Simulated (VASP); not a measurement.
# Ru in VASP: single point with r2SCAN

Aim: the single point of Ru with r2SCAN.

All numbers are computed with VASP 6.6.1; they aren't measurements. Logs are shortened: lines on timing, memory, paths and dates and some standing lists are left out, and cuts for length are marked.

### Step 1. The cell of the first run

The cell holds a slab with vacuum, 4 atoms: a = 2.703 Å, b = 4.264 Å, c = 19.121 Å, α = 90.00°, β = 90.00°, γ = 90.00°.

### Step 2. Single point, r2SCAN

Input file POSCAR:

```
Ru
1.0
    2.7028907935      0.0000000000      0.0000000000
    0.0000000000      4.2643690372      0.0000000000
    0.0000000000      0.0000000000     19.1210000000
Ru
4
Direct
    0.0000000000      0.7500000000      0.4261967608
    0.5000000000      0.2500000000      0.4595625303
    0.5000000000      0.7500000000      0.5404374662
    0.0000000000      0.2500000000      0.5738032426
```

Input file INCAR.step1:

```
SYSTEM = Ru
PREC     = Accurate       ! precision mode
ENCUT    = 440            ! plane-wave cutoff, eV
ISMEAR   = -1             ! smearing method
SIGMA    = 0.05           ! smearing width, eV
LREAL    = .FALSE.        ! projectors in reciprocal space
LASPH    = .TRUE.         ! aspherical terms in the spheres
NELM     = 120            ! most SCF steps
NBANDS   = 36             ! bands
GGA      = PE             ! functional
ALGO     = Normal         ! electronic algorithm
EDIFF    = 1E-5           ! SCF threshold, eV
LWAVE    = .TRUE.         ! write WAVECAR
LCHARG   = .FALSE.        ! write CHGCAR
GGA_COMPAT= .FALSE.      
NELMDL   = -8
```

Input file INCAR.step2:

```
SYSTEM = Ru
PREC     = Accurate       ! precision mode
ENCUT    = 440            ! plane-wave cutoff, eV
EDIFF    = 1E-6           ! SCF threshold, eV
ISMEAR   = -1             ! smearing method
SIGMA    = 0.05           ! smearing width, eV
LREAL    = .FALSE.        ! projectors in reciprocal space
LASPH    = .TRUE.         ! aspherical terms in the spheres
NELM     = 120            ! most SCF steps
ALGO     = Normal         ! electronic algorithm
ISIF     = 2              ! what is computed and relaxed
LWAVE    = .FALSE.        ! write WAVECAR
LCHARG   = .TRUE.         ! write CHGCAR
METAGGA  = R2SCAN         ! meta-GGA
LMIXTAU  = .TRUE.       
LELF     = .TRUE.         ! ELF
LVHAR    = .TRUE.       
NBANDS   = 36             ! bands
ISTART   = 1            
GGA_COMPAT= .FALSE.
```

Input file KPOINTS:

```
Automatic mesh
0
G
  12 8 1
  0 0 0
```

Potentials or basis: VASP PAW PBE potentials, release 64 (Ru_pv).

Launch:

```sh
cat potpaw_PBE.64/Ru_pv/POTCAR > POTCAR
cp INCAR.step1 INCAR
mpirun -np 1 vasp_std > vasp.out
cp INCAR.step2 INCAR
mpirun -np 1 vasp_std > vasp.out
```

OUTCAR:

```text
SYSTEM = Ru
   PREC = Accurate
   ENCUT = 440
   EDIFF = 1E-6
   ISMEAR = -1
   LREAL = .FALSE.
   LASPH = .TRUE.
   NELM = 120
   ISIF = 2
   METAGGA = R2SCAN
   ISTART = 1

 ion  position               nearest neighbor table
   1  0.000  0.750  0.426-   3 2.57   3 2.57   2 2.60   2 2.60   2 2.60   2 2.60
   2  0.500  0.250  0.460-   4 2.57   4 2.57   1 2.60   1 2.60   1 2.60   1 2.60   3 2.63   3 2.63

   3  0.500  0.750  0.540-   1 2.57   1 2.57   4 2.60   4 2.60   4 2.60   4 2.60   2 2.63   2 2.63

   4  0.000  0.250  0.574-   2 2.57   2 2.57   3 2.60   3 2.60   3 2.60   3 2.60

  LATTYP: Found a simple orthorhombic cell.
 ALAT       =     2.7028907935
 B/A-ratio  =     1.5777067455
 C/A-ratio  =     7.0742776756

  Lattice vectors:

 A1 = (   2.7028907935,   0.0000000000,   0.0000000000)
 A2 = (   0.0000000000,   4.2643690372,   0.0000000000)
 A3 = (   0.0000000000,   0.0000000000,  19.1210000000)

Analysis of symmetry for initial positions (statically):
=====================================================================
 Subroutine PRICEL returns:
 Original cell was already a primitive cell.

 Routine SETGRP: Setting up the symmetry group for a
 simple orthorhombic supercell.

 Subroutine GETGRP returns: Found  8 space group operations
 (whereof  4 operations were pure point group operations)
 out of a pool of  8 trial point group operations.

The static configuration has the point symmetry C_2h.
 The point group associated with its full space group is D_2h.

Analysis of symmetry for dynamics (positions and initial velocities):
=====================================================================
 Subroutine PRICEL returns:
 Original cell was already a primitive cell.

 Routine SETGRP: Setting up the symmetry group for a
 simple orthorhombic supercell.

 Subroutine GETGRP returns: Found  8 space group operations
 (whereof  4 operations were pure point group operations)
 out of a pool of  8 trial point group operations.

The dynamic configuration has the point symmetry C_2h.
 The point group associated with its full space group is D_2h.

 Subroutine INISYM returns: Found  8 space group operations
 (whereof  4 operations are pure point group operations),
 and found     1 'primitive' translations

----------------------------------------------------------------------------------------

                                     Primitive cell

  volume of cell :     220.3910

  direct lattice vectors                    reciprocal lattice vectors
     2.702890793  0.000000000  0.000000000     0.369974252  0.000000000  0.000000000
     0.000000000  4.264369037  0.000000000     0.000000000  0.234501281  0.000000000
     0.000000000  0.000000000 19.121000000     0.000000000  0.000000000  0.052298520

  length of vectors
     2.702890793  4.264369037 19.121000000     0.369974252  0.234501281  0.052298520

  position of ions in fractional coordinates (direct lattice)
     0.000000000  0.750000000  0.426196761
     0.500000000  0.250000000  0.459562530
     0.500000000  0.750000000  0.540437466
     0.000000000  0.250000000  0.573803243

  ion indices of the primitive-cell ions
   primitive index   ion index
                 1           1
                 2           2
                 3           3
                 4           4

----------------------------------------------------------------------------------------

 KPOINTS: Automatic mesh

Automatic generation of k-mesh.
 Grid dimensions read from file:
 generate k-points for:   12    8    1

 Generating k-lattice:

  Cartesian coordinates                     Fractional coordinates (reciprocal lattice)
     0.030831188  0.000000000  0.000000000     0.083333333  0.000000000  0.000000000
     0.000000000  0.029312660  0.000000000     0.000000000  0.125000000  0.000000000
     0.000000000  0.000000000  0.052298520     0.000000000  0.000000000  1.000000000

  Length of vectors
     0.030831188  0.029312660  0.052298520

  Shift w.r.t. Gamma in fractional coordinates (k-lattice)
     0.000000000  0.000000000  0.000000000

 Subroutine IBZKPT returns following result:
 ===========================================

 Found     35 irreducible k-points:

 Following reciprocal coordinates:
            Coordinates               Weight
  0.000000  0.000000  0.000000      1.000000
  0.083333  0.000000  0.000000      2.000000
  0.166667  0.000000  0.000000      2.000000
  0.250000  0.000000  0.000000      2.000000
  0.333333  0.000000  0.000000      2.000000
  0.416667  0.000000  0.000000      2.000000
[... 16 lines left out ...]
  0.083333  0.375000  0.000000      4.000000
  0.166667  0.375000  0.000000      4.000000
 [... further k-points ...]
   k-points           NKPTS =     35   k-points in BZ     NKDIM =     35   number of bands    NBANDS=     36
   number of dos      NEDOS =    301   number of ions     NIONS =      4
   total plane-waves  NPLWV =  75600
   dimension x,y,z NGX =    18 NGY =   30 NGZ =  140
   dimension x,y,z NGXF=    36 NGYF=   60 NGZF=  280
   ions per type =               4
   NGX,Y,Z   is equivalent  to a cutoff of  11.07, 11.70, 12.17 a.u.
   NGXF,Y,Z  is equivalent  to a cutoff of  22.14, 23.39, 24.34 a.u.
 SYSTEM =  Ru
   PREC   = accura    normal or accurate (medium, high low for compatibility)
   ISTART =      1    job   : 0-new  1-cont  2-samecut
   ICHARG =      0    charge: 1-file 2-atom 10-const
   ISPIN  =      1    spin polarized calculation?
   LNONCOLLINEAR =      F non collinear calculations
   LSORBIT =      F    spin-orbit coupling
   LASPH  =      T    aspherical Exc in radial PAW
   ENCUT  =  440.0 eV  32.34 Ry    5.69 a.u.   4.62  7.29 32.70*2*pi/ulx,y,z
   NELM   =    120;   NELMIN=  2; NELMDL=  0     # of ELM steps
   EDIFF  = 0.1E-05   stopping-criterion for ELM
   LREAL  =      F    real-space projection
[... 7 lines left out ...]
   TEBEG  =    0.0;   TEEND  =   0.0 temperature during run
   PSTRESS=    0.0 pullay stress
   NELECT =      56.0000    total number of electrons
   NUPDOWN=      -1.0000    fix difference up-down
   EMIN   =  10.00;   EMAX   =-10.00  energy-range for DOS
   EFERMI =   0.00;   METHOD = LEGACY
   ISMEAR =    -1;   SIGMA  =   0.05  broadening in eV -4-tet -1-fermi 0-gaus
   EFERMI_NEDOS =   21; number of points for ismear=-14 and -15
   IALGO  =     38    algorithm
   IMIX   =      4    mixing-type and parameters
     AMIX     =   0.40;   BMIX     =  1.00
     AMIX_MAG =   1.60;   BMIX_MAG =  1.00
  volume/ion in A,a.u.               =      55.10       371.82
  Fermi-wavevector in a.u.,A,eV,Ry     =   1.036906  1.959469 14.628642  1.075175
  Thomas-Fermi vector in A             =   2.171319
   LORBIT       =      0    0 simple, 1 ext, 2 COOP (PROOUT), +10 PAW based schemes
   METAGGA = R2SCAN    functional components
   LHFCALC =     F    Hartree Fock is set to
   AEXX    =    0.0000 exact exchange contribution
   IVDW    =     0    specifies the selected vdW correction
   LEPSILON=     F    determine dielectric tensor
   LRPA    =     F    only Hartree local field effects (RPA)
 non-spin polarized calculation
  energy-cutoff  :      440.00
  volume of cell :      220.39
 maximum number of plane-waves:      4663
   NGX =  9   NGY = 15   NGZ = 65

 number of electron      55.9999989 magnetization

 Free energy of the ion-electron system (eV)
  ---------------------------------------------------
  ext. energy  EPLUGINS =         0.00000000
  ---------------------------------------------------
  free energy    TOTEN  =       -97.38317407 eV

  energy without entropy =      -97.34082362  energy(sigma->0) =      -97.36199885

 E-fermi :  -0.5159     XC(G=0):  -4.7002

 val. band max:       -0.5277264832   @ k =   0.0833   0.3750   0.0000
 cond. band min:      -0.4988076934   @ k =   0.4167   0.5000   0.0000
 fundamental gap:      0.0289187898
 Fermi energy:        -0.5159381253

 k-point     1 :       0.0000    0.0000    0.0000
  band No.  band energies     occupation
      1     -45.4957      2.00000
      2     -45.2124      2.00000
      3     -45.1021      2.00000
      4     -45.0062      2.00000
      5     -44.7740      2.00000
      6     -44.5962      2.00000
[... 28 lines left out ...]
     35       1.7203      0.00000
     36       2.9561      0.00000

 k-point     2 :       0.0833    0.0000    0.0000
  band No.  band energies     occupation
      1     -45.4765      2.00000
      2     -45.2025      2.00000
      3     -45.0841      2.00000
      4     -45.0037      2.00000
      5     -44.8175      2.00000
      6     -44.6319      2.00000
[... 28 lines left out ...]
     35       1.8695      0.00000
     36       4.0017      0.00000

 k-point     3 :       0.1667    0.0000    0.0000
  band No.  band energies     occupation
      1     -45.4216      2.00000
      2     -45.1776      2.00000
      3     -45.0321      2.00000
      4     -45.0048      2.00000
      5     -44.9242      2.00000
      6     -44.7286      2.00000
[... 28 lines left out ...]
     35       2.8000      0.00000
     36       4.9519      0.00000

 k-point     4 :       0.2500    0.0000    0.0000
  band No.  band energies     occupation
      1     -45.3393      2.00000
      2     -45.1652      2.00000
      3     -45.0350      2.00000
      4     -45.0316      2.00000
      5     -44.9516      2.00000
      6     -44.8610      2.00000
[... 28 lines left out ...]
     35       3.8153      0.00000
     36       5.6336      0.00000

 k-point     5 :       0.3333    0.0000    0.0000
  band No.  band energies     occupation
      1     -45.2448      2.00000
      2     -45.2368      2.00000
      3     -45.0922      2.00000
      4     -45.0558      2.00000
      5     -44.9968      2.00000
      6     -44.8524      2.00000
[... 655 lines left out ...]
 k-point    22 :       0.0000    0.3750    0.0000
  band No.  band energies     occupation
      1     -45.3252      2.00000
      2     -45.3073      2.00000
      3     -44.9915      2.00000
      4     -44.7602      2.00000
      5     -44.6882      2.00000
      6     -44.6081      2.00000
[... 28 lines left out ...]
     35       1.0438      0.00000
     36       2.2180      0.00000

 k-point    23 :       0.0833    0.3750    0.0000
  band No.  band energies     occupation
      1     -45.3165      2.00000
      2     -45.3074      2.00000
      3     -44.9819      2.00000
      4     -44.8007      2.00000
      5     -44.7289      2.00000
      6     -44.6775      2.00000
[... 28 lines left out ...]
     35       1.3284      0.00000
     36       2.9084      0.00000

 k-point    24 :       0.1667    0.3750    0.0000
  band No.  band energies     occupation
      1     -45.3125      2.00000
      2     -45.2962      2.00000
      3     -44.9649      2.00000
      4     -44.9391      2.00000
      5     -44.8084      2.00000
      6     -44.7479      2.00000
[... 28 lines left out ...]
     35       2.2171      0.00000
     36       3.7678      0.00000

 [... further k-points ...]

------------------------ aborting loop because EDIFF is reached ----------------------------------------

  FORCE on cell =-STRESS in cart. coord.  units (eV):
  Direction    XX          YY          ZZ          XY          YZ          ZX
  --------------------------------------------------------------------------------------
  -------------------------------------------------------------------------------------
  Total       -3.8680764     -0.6573304      0.3076560      0.0000000      0.0000000      0.0000000
  in kB      -28.1197689     -4.7785973      2.2365683      0.0000000      0.0000000      0.0000000
  external PRESSURE =     -10.2205993 kB  Pullay stress =       0.0000000 kB

 VOLUME and BASIS-vectors are now :
 -----------------------------------------------------------------------------
  energy-cutoff  :      440.00
  volume of cell :      220.39
      direct lattice vectors                 reciprocal lattice vectors
     2.702890793  0.000000000  0.000000000     0.369974252  0.000000000  0.000000000
     0.000000000  4.264369037  0.000000000     0.000000000  0.234501281  0.000000000
     0.000000000  0.000000000 19.121000000     0.000000000  0.000000000  0.052298520

 POSITION                                       TOTAL-FORCE (eV/Angst)
 -----------------------------------------------------------------------------------
      0.00000      3.19828      8.14931         0.000000      0.000000     -0.103363
      1.35145      1.06609      8.78730         0.000000     -0.000000     -0.085026
      1.35145      3.19828     10.33370         0.000000     -0.000000      0.085026
      0.00000      1.06609     10.97169         0.000000     -0.000000      0.103363
 -----------------------------------------------------------------------------------
    total drift:                                0.000000      0.000000      0.000155

  FREE ENERGIE OF THE ION-ELECTRON SYSTEM (eV)
  ---------------------------------------------------
  free  energy   TOTEN  =       -97.3831740750 eV

  energy  without entropy=      -97.3408236247  energy(sigma->0) =      -97.36199885
```

It took 11 min on 1 thread of Oxide Virtual Turin-like, shared host; peak memory 0.34 GiB.

What came out:

```yaml
Free_energy: -97.3832 eV
Largest_force: 0.103 eV/Å
Band_gap_on_the_k_mesh: zero (bands 28 and 29 overlap by 1.20 eV)
```

Forces in eV/Å, atoms in the order of the input:
```
Ru   0.000  0.000 -0.103
Ru   0.000  0.000 -0.085
Ru   0.000  0.000  0.085
Ru   0.000  0.000  0.103
```

Caveat: there is no dipole correction, which matters where the two faces differ; the PAW data sets were made with another functional, which shifts forces and pressure a little.

The gap in the log of VASP goes by the Fermi energy; the results here count the filled bands.